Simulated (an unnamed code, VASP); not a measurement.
**SiO2: VASP beside the unnamed code**

```
Si O
1.0
     4.98770    0.00000    0.00000
     0.00000    4.98770    0.00000
     0.00000    0.00000    6.96970
Si O
4 8
Direct
  0.29896 0.29896 0.00000
  0.20104 0.79896 0.25000
  0.70104 0.70104 0.50000
  0.79896 0.20104 0.75000
  0.23947 0.10269 0.17800
  0.39731 0.73947 0.42800
  0.76053 0.89731 0.67800
  0.60269 0.26053 0.92800
  0.73947 0.39731 0.57200
  0.89731 0.76053 0.32200
  0.26053 0.60269 0.07200
  0.10269 0.23947 0.82200
```

Alike in both runs: functional LDA; k mesh 6 × 6 × 4; occupations gaussian, width 0.02 eV; no spin polarisation.

The unnamed code relaxed the structure, and its values are those at the end. VASP's run is a single point on that final structure, the one shown.

|  | VASP | unnamed code |
| --- | --- | --- |
| version | VASP 6.6.1 | unnamed code |
| potentials or method | VASP PAW LDA potentials, release 64 (Si, O) | scalar-relativistic, plane waves, PAW |
| plane-wave cutoff (eV) | 600 | 420 |
| valence electrons in the cell | 64 | 64 |

```tsv
	VASP	unnamed code	unnamed code less VASP
gap on the k mesh at the Fermi level (eV)	5.51	5.50	-0.003
least direct gap on the mesh (eV)	5.51	5.50	-0.003
pressure (GPa)	0.0	-0.3	-0.30
rms of the force components (eV/Å)	0.012	0.000	-0.0121
```

LDA's correlation is that of Perdew and Zunger in VASP and of Perdew and Wang (1992) in the unnamed code. The unnamed code's warnings: stress scf threshold loose.

How long it took:

|  | VASP | unnamed code |
| --- | --- | --- |
| wall time | not given | 8 s |
| run on | 1 core | 8 threads |
| processor | virtual AMD Turin | Intel Xeon 6975P-C (Granite Rapids) |
| launch command | `mpirun -np 1 vasp_std > vasp.out` | `dft run input.yaml --threads 8 --pin off --max-ram 22528MiB --backend cpu --events-out ev --progress --plain --runs-dir out` |

Each time is that of a single run on a shared host, so it is rough. The unnamed code's time covers its whole relaxation, of 5 steps. The unnamed code was a development build.
